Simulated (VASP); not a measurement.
Write the native input for VASP 6.6.1 that does the following.

| Quantity | Value |
| --- | --- |
| Task | single point |
| Functional | PBE |
| Potentials or basis | VASP PAW PBE potentials, release 64 (Ta_pv, Bi_d, O) |
| Cutoff | 600 eV |
| k mesh | 5 × 5 × 3 |
| Occupations | gaussian, width 0.15 eV |
| Spin | no spin polarisation |
| Dipole correction | no |
| Further INCAR settings | ALGO = Normal; EDIFF = 1e-06; NBANDS = 23 |

The structure of TaBiO lies in POSCAR:

```
TaBiO
1.0
    3.2011136211      0.0000000000      0.0000000000
   -1.6005568105      2.7722457162      0.0000000000
    0.0000000000      0.0000000000      6.7727018095
Ta Bi O
1 1 1
Direct
    0.3333333333      0.6666666667      1.0691944423
    0.0000000000      0.0000000000      0.7091796050
    0.6666666667      0.3333333333      0.2216269627
```

The cell was built from a structure type or drawn by symmetry, and may not be a known phase.

These files were run (other wordings do the same):

INCAR

```
PREC = Accurate
ENCUT = 600
EDIFF = 1E-6
ISMEAR = 0
SIGMA = 0.15
LREAL = False
LASPH = True
NELM = 120
ALGO = Normal
ISIF = 2
LWAVE = False
LCHARG = False
GGA = PE
NBANDS = 23
GGA_COMPAT = False
```

KPOINTS

```
Automatic mesh
0
Gamma
  5 5 3
```

Potentials or basis: VASP PAW PBE potentials, release 64 (Ta_pv, Bi_d, O).

Command:

```sh
$ cat potpaw_PBE.64/Ta_pv/POTCAR potpaw_PBE.64/Bi_d/POTCAR potpaw_PBE.64/O/POTCAR > POTCAR
$ mpirun -np 1 vasp_std > vasp.out
```

Results of the run:

* Pressure: 0.4 GPa
* Largest force: 0.044 eV/Å
* Band gap on the k mesh: zero (bands 16 and 17 overlap by 0.93 eV)

Caveat: the k points lie up to 0.45 Å⁻¹ apart, too coarse for converged energies and pressures of a metal; spin-orbit coupling is left out, which moves the levels of the heavy elements.

Wall time 12 s on 1 thread of Intel(R) Xeon(R) 6975P-C (Granite Rapids), on a shared host, peak memory 0.21 GiB.
